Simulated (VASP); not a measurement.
The system is Ga2SeS3.

```
Ga Se S
1.0
     3.15000    1.81865    3.76667
    -3.15000    1.81865    3.76667
     0.00000   -3.63731    3.76667
Ga Se S
2 1 3
Cartesian
  0.0000 0.0000 8.3620
  0.0000 0.0000 4.5200
  0.0000 0.0000 0.0000
  0.0000 1.6404 6.5728
  1.4206 -0.8202 6.5728
  -1.4206 -0.8202 6.5728
```

```yaml
Program: VASP 6.6.1
Task: relaxation of cell and atoms
Functional: PBE
Potentials_or_basis: VASP PAW PBE potentials, release 64 (Ga_d, Se, S)
Cutoff: 500 eV
k_mesh: 3 × 3 × 3
Occupations: gaussian, width 0.15 eV
Spin: no spin polarisation
```

At the start: pressure 9.0 GPa; volume 21.58 Å³/atom.

How do energy, volume and symmetry change on relaxing?

Over 10 steps the energy falls by 134.0 meV/atom and the volume is 26.39 Å³/atom (+22.3 %); space group R3m (No. 160, to 0.1 Å) before and after.

The path:
| step | energy change (eV) | largest force (eV/Å) | pressure (GPa) | volume (Å³) |
| --- | --- | --- | --- | --- |
| 1 | 0.0000 | 1.9890 | 8.98 | 129.47 |
| 2 | -0.5790 | 1.0375 | -1.70 | 153.47 |
| 3 | -0.6092 | 0.8576 | -0.21 | 148.43 |
| 4 | -0.7211 | 0.4967 | 0.08 | 150.00 |
| 5 | -0.7802 | 0.3357 | 0.88 | 152.13 |
| 6 | -0.7808 | 0.3949 | 0.99 | 152.36 |
| 7 | -0.7978 | 0.1285 | -0.30 | 157.43 |
| 8 | -0.7981 | 0.1324 | -0.16 | 156.86 |
| 9 | -0.8013 | 0.1061 | -0.10 | 157.34 |
| 10 | -0.8043 | 0.0677 | 0.04 | 158.35 |

Final structure:
```
Ga Se S
1.0
     3.46240    1.99902    3.81308
    -3.46240    1.99902    3.81308
     0.00000   -3.99804    3.81308
Ga Se S
2 1 3
Direct
  0.73567 0.73567 0.73567
  0.39743 0.39743 0.39743
  0.00458 0.00458 0.00458
  0.74753 0.74753 0.25225
  0.74754 0.25225 0.74753
  0.25225 0.74754 0.74753
```

Caveat: the k points lie up to 0.39 Å⁻¹ apart in the final cell, too coarse for converged energies and pressures of a metal; the volume moved by over 15 % at a fixed basis, so the end points are rough; the relaxation stopped at a loose force limit of 0.08 eV/Å, so its end isn't a converged minimum.

Time and hardware: the PBE cell relaxation behind this (6 atoms in its input) needed 3.9 min on one MPI rank of Intel Xeon (Emerald Rapids). The command was `mpirun -np 1 vasp_std > vasp.out`. The host was shared with other jobs, which can slow a run.
